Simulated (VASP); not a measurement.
Here is a VASP 6.6.1 calculation.

INCAR

```
SYSTEM = ScAlSbP3
ALGO     = Normal         ! electronic algorithm
EDIFF    = 1E-6           ! SCF threshold, eV
ENCUT    = 520            ! plane-wave cutoff, eV
GGA      = PE             ! functional
ISIF     = 2              ! what is computed and relaxed
ISMEAR   = 0              ! smearing method
LASPH    = .True.         ! aspherical terms in the spheres
LCHARG   = .False.        ! write CHGCAR
LREAL    = .False.        ! projectors in reciprocal space
LWAVE    = .False.        ! write WAVECAR
NBANDS   = 26             ! bands
NELM     = 60             ! most SCF steps
PREC     = Accurate       ! precision mode
SIGMA    = 0.1            ! smearing width, eV
```

File KPOINTS:

```
k-points
0
Gamma
  8 8 8
  0 0 0
```

Contents of POSCAR:

```
ScAlSbP3
1.0
    4.8685836995      0.0000000000      0.0000000000
    0.0000000000      3.4872396159      4.2085638748
    0.0000000000     -3.4872396159      4.2085638748
Sc Al Sb P
1 1 1 3
Direct
    0.0000000000      0.2453604739      0.2453604739
    0.0000000000      0.8047523947      0.8047523947
    0.5000000000      0.9615067583      0.9615067583
    0.0000000000      0.5380181331      0.5380181331
    0.5000000000      0.0694750813      0.3960671888
    0.5000000000      0.3960671888      0.0694750813
```

Potentials or basis: VASP PAW PBE potentials, release 64 (Sc_sv, Al, Sb, P).

Launch:

```console
$ cat potpaw_PBE.64/Sc_sv/POTCAR potpaw_PBE.64/Al/POTCAR potpaw_PBE.64/Sb/POTCAR potpaw_PBE.64/P/POTCAR > POTCAR
$ mpirun -np 1 vasp_std > vasp.out
```

(1) What does it give for the largest force?

(2) Predict the pressure.

Answers

(1) 0.028 eV/Å.

(2) 0.1 GPa.

Run time: the PBE single point behind this (6 atoms in its input) needed 14 min (wall time) on one MPI rank of Intel Xeon 8259CL. The host was shared, so the time is rough.
